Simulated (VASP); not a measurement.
# Si2SnB3 (P3m1) in VASP: notebook, part 2 of 2

VASP 6.6.1. Earlier steps stand in the parts before.

## (4) Relaxation of cell and atoms, PBE

This run uses another cell than the first one, of 13.70 Å³/atom.

INCAR

```
PREC = Accurate
ENCUT = 600
EDIFF = 1E-6
ISMEAR = 0
SIGMA = 0.1
LREAL = False
LASPH = True
NELM = 60
ALGO = Normal
ISIF = 3
LWAVE = False
LCHARG = False
GGA = PE
IBRION = 2
NSW = 90
EDIFFG = -0.04
```

KPOINTS

```
regular mesh
0
Gamma
  6 6 2
```

POSCAR

```
Si2SnB3
1.0
    3.4196172832      0.0000000000      0.0000000000
   -1.7098086416      2.9614754385      0.0000000000
    0.0000000000      0.0000000000      8.1140710088
Si Sn B
2 1 3
Direct
    0.6666666667      0.3333333333      0.8833224455
    0.6666666667      0.3333333333      0.2808875268
    0.3333333333      0.6666666667      0.6147246174
    0.0000000000      0.0000000000      0.2451737394
    0.0000000000      0.0000000000      0.0341426239
    0.3333333333      0.6666666667      0.9417500569
```

Launch:

```
> cat potpaw_PBE.64/Si/POTCAR potpaw_PBE.64/Sn_d/POTCAR potpaw_PBE.64/B/POTCAR > POTCAR
> mpirun -np 1 vasp_std > vasp.out
```

Wall time 1.8 min (1 thread of AMD EPYC 9R45 (Zen 5), shared host); peak memory 0.21 GiB.

It converged, with:

```
Free energy                           : -31.5105 eV
Relaxed volume                        : 13.86 Å³/atom
Relaxed cell                          : a = 3.385 Å, b = 3.385 Å, c = 8.383 Å, α = 90.00°, β = 90.00°, γ = 120.00°
Space group after relaxing (to 0.1 Å) : P3m1 (No. 156)
Energy gained by relaxing             : 6.2 meV/atom
Ionic steps                           : 11
Pressure after relaxing               : -0.1 GPa
Largest force after relaxing          : 0.032 eV/Å
Band gap on the k mesh                : zero (an odd number of electrons rules out a gap without spin polarisation)
```

Forces in eV/Å, atoms in the order of the input:
```
Si   0.000  0.000  0.032
Si   0.000  0.000 -0.032
Sn   0.000  0.000  0.028
B    0.000  0.000 -0.012
B    0.000  0.000 -0.008
B    0.000  0.000 -0.008
```

Stress tensor (GPa, compression positive):
```
-0.01  0.00  0.00
 0.00 -0.01  0.00
 0.00  0.00 -0.17
```

The path:
```tsv
step	energy change (eV)	largest force (eV/Å)	pressure (GPa)	volume (Å³)
1	0.0000	0.2460	0.56	82.17
2	-0.0142	0.2379	0.03	82.74
3	-0.0173	0.2533	-0.39	83.23
4	-0.0225	0.1403	0.01	83.11
5	-0.0226	0.1409	-0.04	83.12
6	-0.0265	0.1142	0.03	83.03
7	-0.0332	0.1131	0.28	82.78
8	-0.0349	0.1850	-0.34	83.26
9	-0.0351	0.1499	-0.20	83.15
10	-0.0369	0.0587	-0.11	83.17
11	-0.0371	0.0324	-0.07	83.17
```

Final structure:
```
Si Sn B
1.0
     3.38478    0.00000    0.00000
    -1.69239    2.93130    0.00000
     0.00000    0.00000    8.38299
Si Sn B
2 1 3
Direct
  0.66667 0.33333 0.87318
  0.66667 0.33333 0.27589
  0.33333 0.66667 0.61926
  0.00000 0.00000 0.24316
  0.00000 0.00000 0.03859
  0.33333 0.66667 0.94992
```

Levels at points of the mesh, in eV from the Fermi level:
```csv
k point,band 14,band 15,band 16,band 17,band 18,band 19
"(0.00, 0.00, 0.00)",-0.87,1.11,1.11,2.14,3.36,4.04
"(0.50, 0.00, 0.00)",-1.93,-1.86,-1.02,0.29,0.87,2.11
"(0.00, 0.00, 0.50)",-0.87,0.18,1.11,1.11,3.40,3.69
"(0.50, 0.00, 0.50)",-3.13,-1.99,-0.60,0.92,2.51,2.61
```

Caveat: the k points lie up to 0.37 Å⁻¹ apart in the final cell, too coarse for converged energies and pressures of a metal; spin-orbit coupling is left out, which moves the levels of the heavy elements; an odd number of electrons without spin polarisation forces a metal; a magnetic or distorted state may lie lower.

## (5) Single point, PBE

This run uses another cell than the first one, of 13.63 Å³/atom.

INCAR

```
PREC = Accurate
ENCUT = 520
EDIFF = 1E-7
ISMEAR = 0
SIGMA = 0.1
LREAL = F
LASPH = T
NELM = 80
ALGO = Normal
ISIF = 2
LWAVE = F
LCHARG = F
GGA = PE
NBANDS = 24
```

KPOINTS

```
regular mesh
0
Gamma
  12 12 4
```

POSCAR

```
Si2SnB3
1.0
    3.1857354441      0.0000000000      0.0000000000
   -1.5928677220      2.7589278243      0.0000000000
    0.0000000000      0.0000000000      9.3058090578
Si Sn B
2 1 3
Direct
    0.6666666667      0.3333333333      0.8691343967
    0.6666666667      0.3333333333      0.3040927498
    0.3333333333      0.6666666667      0.5717767326
    0.0000000000      0.0000000000      0.2274531012
    0.0000000000      0.0000000000      0.0431589388
    0.3333333333      0.6666666667      0.9843850908
```

Potentials or basis: VASP PAW PBE potentials, release 64 (Si, Sn_d, B).

Launch:

```
> cat potpaw_PBE.64/Si/POTCAR potpaw_PBE.64/Sn_d/POTCAR potpaw_PBE.64/B/POTCAR > POTCAR
> mpirun -np 1 vasp_std > vasp.out
```

OUTCAR:

```text
PREC = Accurate
   ENCUT = 520
   EDIFF = 1E-7
   ISMEAR = 0
   LREAL = F
   LASPH = T
   NELM = 80
   ISIF = 2
   GGA = PE

 ion  position               nearest neighbor table
   1  0.667  0.333  0.869-   6 2.13   6 2.13   6 2.13   5 2.45   5 2.45   5 2.45   3 3.32   3 3.32
                             3 3.32
   2  0.667  0.333  0.304-   4 1.97   4 1.97   4 1.97   3 3.10   3 3.10   3 3.10
   3  0.333  0.667  0.572-   2 3.10   2 3.10   2 3.10   1 3.32   1 3.32   1 3.32
   4  0.000  0.000  0.227-   5 1.72   2 1.97   2 1.97   2 1.97
   5  0.000  0.000  0.043-   4 1.72   6 1.92   6 1.92   6 1.92   1 2.45   1 2.45   1 2.45
   6  0.333  0.667  0.984-   5 1.92   5 1.92   5 1.92   1 2.13   1 2.13   1 2.13
[... 856 lines left out ...]
  Total       -0.0173930     -0.0173930     -0.0334816     -0.0000000      0.0000000      0.0000000
  in kB       -0.3407065     -0.3407065     -0.6558630     -0.0000000      0.0000000      0.0000000
  external PRESSURE =      -0.4457586 kB  Pullay stress =       0.0000000 kB

 VOLUME and BASIS-vectors are now :
 -----------------------------------------------------------------------------
  energy-cutoff  :      520.00
  volume of cell :       81.79
      direct lattice vectors                 reciprocal lattice vectors
     3.185735444  0.000000000  0.000000000     0.313899260  0.181229823  0.000000000
    -1.592867722  2.758927824  0.000000000     0.000000000  0.362459645  0.000000000
     0.000000000  0.000000000  9.305809058     0.000000000  0.000000000  0.107459759

 POSITION                                       TOTAL-FORCE (eV/Angst)
 -----------------------------------------------------------------------------------
      1.59287      0.91964      8.08800         0.000000     -0.000000      0.007164
      1.59287      0.91964      2.82983        -0.000000      0.000000      0.001225
     -0.00000      1.83929      5.32085         0.000000      0.000000     -0.003992
      0.00000      0.00000      2.11664        -0.000000      0.000000      0.004974
      0.00000      0.00000      0.40163         0.000000      0.000000     -0.009743
     -0.00000      1.83929      9.16050        -0.000000      0.000000      0.000372
 -----------------------------------------------------------------------------------
    total drift:                               -0.000000     -0.000000     -0.000042

  FREE ENERGIE OF THE ION-ELECTRON SYSTEM (eV)
  ---------------------------------------------------
  free  energy   TOTEN  =       -31.7634743059 eV

  energy  without entropy=      -31.7547073211  energy(sigma->0) =      -31.75909081
```

stdout:

```text
POSCAR found type information on POSCAR SiSnB
 POSCAR found :  3 types and       6 ions
 scaLAPACK will be used
 LDA part: xc-table for (Slater+PW92), standard interpolation
 POSCAR, INCAR and KPOINTS ok, starting setup
 FFT: planning ... GRIDC
 FFT: planning ... GRID_SOFT
 FFT: planning ... GRID
 WAVECAR not read
 entering main loop
```

It took 68 s on 1 thread of AMD EPYC 9R45 (Zen 5), shared host; peak memory 0.24 GiB.

What came out:

| Quantity | Value |
| --- | --- |
| Free energy | -31.7635 eV |
| Pressure | 0.0 GPa |
| Largest force | 0.010 eV/Å |
| Band gap on the k mesh | zero (an odd number of electrons rules out a gap without spin polarisation) |

Forces on the atoms (eV/Å):
```
Si   0.000  0.000  0.007
Si   0.000  0.000  0.001
Sn   0.000  0.000 -0.004
B    0.000  0.000  0.005
B    0.000  0.000 -0.010
B    0.000  0.000  0.000
```

Caveat: spin-orbit coupling is left out, which moves the levels of the heavy elements; an odd number of electrons without spin polarisation forces a metal; a magnetic or distorted state may lie lower.

## (6) Single point, PBE

This run uses another cell than the first one, of 14.70 Å³/atom.

INCAR

```
  ALGO = Normal
  EDIFF = 1E-6
  ENCUT = 520
  GGA = PE
  ISIF = 2
  ISMEAR = 0
  LASPH = T
  LCHARG = F
  LREAL = F
  LWAVE = F
  NBANDS = 24
  NELM = 100
  PREC = Accurate
  SIGMA = 0.1
```

KPOINTS

```
k-points
0
Gamma
  12 12 4
```

POSCAR

```
Si2SnB3
1.0
    3.4642776278      0.0000000000      0.0000000000
   -1.7321388139      3.0001524315      0.0000000000
    0.0000000000      0.0000000000      8.4868944277
Si Sn B
2 1 3
Direct
    0.3333333333      0.6666666667      0.3379208585
    0.6666666667      0.3333333333      0.6450173058
    0.0000000000      0.0000000000      0.0138079336
    0.0000000000      0.0000000000      0.2835924036
    0.6666666667      0.3333333333      0.8801973426
    0.3333333333      0.6666666667      0.5894641560
```

Potentials or basis: VASP PAW PBE potentials, release 64 (Si, Sn_d, B).

Launch:

```
> cat potpaw_PBE.64/Si/POTCAR potpaw_PBE.64/Sn_d/POTCAR potpaw_PBE.64/B/POTCAR > POTCAR
> mpirun -np 1 vasp_std > vasp.out
```

It took 76 s on 1 thread of AMD EPYC 9R45 (Zen 5), shared host; peak memory 0.27 GiB.

It converged, with:

```
Free energy            : -31.6422 eV
Pressure               : -0.1 GPa
Largest force          : 0.007 eV/Å
Band gap on the k mesh : zero (an odd number of electrons rules out a gap without spin polarisation)
```

Forces in eV/Å, atoms in the order of the input:
```
Si   0.000  0.000  0.006
Si   0.000  0.000 -0.003
Sn   0.000  0.000 -0.002
B    0.000  0.000  0.004
B    0.000  0.000  0.002
B    0.000  0.000 -0.007
```

Levels at points of the mesh, in eV from the Fermi level:
```csv
k point,band 14,band 15,band 16,band 17,band 18,band 19
"(0.00, 0.00, 0.00)",0.55,1.91,2.01,2.01,4.55,4.83
"(0.50, 0.00, 0.00)",-1.30,-0.96,-0.68,0.10,2.23,3.13
"(0.00, 0.00, 0.50)",0.72,0.72,1.83,1.83,4.63,5.09
"(0.50, 0.00, 0.50)",-1.79,-1.20,0.52,0.56,2.82,3.52
```

Caveat: spin-orbit coupling is left out, which moves the levels of the heavy elements; an odd number of electrons without spin polarisation forces a metal; a magnetic or distorted state may lie lower.

## (7) Overview

```tsv
task	cell	k mesh	cutoff (eV)	smearing	gap on the mesh (eV)	pressure (GPa)	relaxed volume (Å³/atom)	largest force (eV/Å)
relaxation of cell and atoms	relaxed from a = 3.954, b = 3.954, c = 6.413 Å, angles 90.0, 90.0, 120.0°, 6 atoms, atomic positions A	5 × 5 × 3	600	gaussian 0.2 eV	none	-0.4	13.43	0.06
relaxation of cell and atoms	relaxed from a = 3.320, b = 3.320, c = 8.140 Å, angles 90.0, 90.0, 120.0°, 6 atoms, atomic positions B	6 × 6 × 2	600	gaussian 0.2 eV	none	0.1	14.72	0.07
relaxation of cell and atoms	relaxed from a = 3.420, b = 3.420, c = 8.114 Å, angles 90.0, 90.0, 120.0°, 6 atoms, atomic positions C	6 × 6 × 2	600	gaussian 0.1 eV	none	-0.1	13.86	0.03
single point	a = 3.186, b = 3.186, c = 9.306 Å, angles 90.0, 90.0, 120.0°, 6 atoms, atomic positions D	12 × 12 × 4	520	gaussian 0.1 eV	none	0.0	-	0.01
single point	a = 3.464, b = 3.464, c = 8.487 Å, angles 90.0, 90.0, 120.0°, 6 atoms, atomic positions E	12 × 12 × 4	520	gaussian 0.1 eV	none	-0.1	-	0.01
```

Alike in all rows: level PBE; potentials or basis VASP PAW PBE potentials, release 64 (Si, Sn_d, B); no spin polarisation.

Caveats: some runs use coarse meshes; spin-orbit coupling is left out, which moves the levels of the heavy elements; an odd number of electrons without spin polarisation forces a metal; a magnetic or distorted state may lie lower; the relaxation stopped at a loose force limit of 0.08 eV/Å, so its end isn't a converged minimum (at least some runs); a cell axis changed by over 15 % at a fixed basis, so the end point is rough (at least some runs).

Absolute energies hang on the potentials; compare differences alone.
